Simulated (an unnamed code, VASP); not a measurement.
Two plane-wave programs on C

INCAR

```
  PREC = Accurate
  ENCUT = 520
  EDIFF = 1E-7
  ISMEAR = 0
  SIGMA = 0.03
  LREAL = False
  LASPH = True
  NELM = 100
  ALGO = Normal
  ISIF = 2
  LWAVE = False
  LCHARG = True
  GGA = PE
  IVDW = 12
  LELF = True
  LVHAR = True
  NBANDS = 11
```

Contents of KPOINTS:

```
Automatic mesh
0
Gamma
  18 18 18
```

The input POSCAR:

```
C
1.0
    0.0000000000      2.1621849493      3.4425960629
    1.2490042705      0.0000000000      3.4425960629
    1.2490042705      2.1621849493      0.0000000000
C
2
Direct
    0.1666966007      0.8333033993      0.1666966007
    0.8333033993      0.1666966007      0.8333033993
```

Input for the unnamed code:

```yaml
crystal:
  lattice:
    - [0.0, 2.1621849493, 3.4425960629]
    - [1.2490042705, 0.0, 3.4425960629]
    - [1.2490042705, 2.1621849493, 0.0]
  atoms:
    - { symbol: C, position: [0.1666966007, 0.8333033993, 0.1666966007] }
    - { symbol: C, position: [0.8333033993, 0.1666966007, 0.8333033993] }
basis:
  ecutwfc: 520.0
kpoints:
  mp_grid: { grid: [18, 18, 18] }
hamiltonian:
  xc: pbe
  pseudopotentials: { kind: paw, paw: { folder: soft_1 } }
  dispersion: d3bj
scf:
  occupations: { method: gaussian, width: 0.03 }
output:
  forces: true
  stress: true
  eigenvalues: true
```

Change from the starting cell: volume 9.297 Å^3 an atom, stretch along b over the lengths across it, relative to the relaxed cell 1.0000.

Alike in both runs: task single point; functional PBE; dispersion D3(BJ); k mesh 18 × 18 × 18; occupations gaussian, width 0.03 eV; no spin polarisation.

|  | VASP | unnamed code |
| --- | --- | --- |
| version | VASP 6.6.1 | unnamed code |
| potentials or method | VASP PAW PBE potentials, release 64 (C) | scalar-relativistic, plane waves, PAW |
| plane-wave cutoff (eV) | 520 | 520 |
| valence electrons in the cell | 8 | 8 |

```tsv
	VASP	unnamed code	unnamed code less VASP
gap on the k mesh at the Fermi level (eV)	0.07	0.07	0.000
least direct gap on the mesh (eV)	0.13	0.13	0.000
pressure (GPa)	-10.1	-10.5	-0.42
traceless stress, the component that is largest in VASP (GPa)	9.74	10.23	+0.484
```

Run times:

- unnamed code: 4.1 s of wall time on 1 thread of an AMD EPYC 9R45 (Zen 5), started by `dft run input.yaml --threads 1 --pin off --max-ram 2048MiB --backend cpu --events-out ev --progress --plain --runs-dir out`.

Each run was timed once on a shared host, so it is rough. A time includes anything else that the run computed. The unnamed code was a development build.
